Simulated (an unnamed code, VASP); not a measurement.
## One calculation of Ta2S, two programs

```
CELL_PARAMETERS angstrom
2.80481 0.00000 0.00000
0.00000 2.80481 0.00000
0.00000 0.00000 7.53372
ATOMIC_POSITIONS crystal
Ta 0.50000 0.50000 0.18593
Ta 0.50000 0.50000 0.81407
S 0.50000 0.50000 0.50000
```

Alike in both runs: task relaxation of cell and atoms; functional LDA; k mesh 7 × 7 × 3; occupations fermi-dirac, width 0.05 eV; no spin polarisation.

```csv
,VASP,unnamed code
version,VASP 6.6.1,unnamed code
potentials or method,"VASP PAW LDA potentials, release 64 (Ta_pv, S)",unnamed-code PAW
plane-wave cutoff (eV),600,420
valence electrons in the cell,28,32
```

The unnamed code gave:

| Item | Value |
| --- | --- |
| gap on the k mesh at the Fermi level, each at its own relaxed structure (eV) | none |
| relaxed volume (Å³/atom) | 18.38 |
| relaxed cell length with the largest relative difference (Å) | 2.728 |

Which values does VASP return?

gap on the k mesh at the Fermi level, each at its own relaxed structure (eV): none; relaxed volume (Å³/atom): 18.45; relaxed cell length with the largest relative difference (Å): 2.731.

LDA's correlation is that of Perdew and Zunger in VASP and of Perdew and Wang (1992) in the unnamed code. A gap of «none» marks a metal or a gap that the smearing closes. VASP's potentials hold 28 valence electrons a cell and the unnamed code's 32, so a difference there can come from the potentials and not from the codes.

Neither program's run includes spin-orbit coupling. Noted on the unnamed code's run: the plane-wave basis is chosen anew once the cell has moved, so the energies of steps on either side of that aren't comparable.

How long it took:

|  | VASP | unnamed code |
| --- | --- | --- |
| wall time | not given | 4.8 s |
| run on | 1 core | 2 threads |
| processor | Intel Xeon 6975P-C (Granite Rapids) | Arm Neoverse V2 |
| launch command | `mpirun -np 1 vasp_std > vasp.out` | `dft run input.yaml --threads 2 --pin off --max-ram 5632MiB --backend cpu --events-out ev --progress --plain --runs-dir out` |

Each run was timed once on a shared host, so it is rough. The unnamed code's time covers its whole relaxation, of 7 steps. The unnamed code was a development build. These times show the scale of the cost.
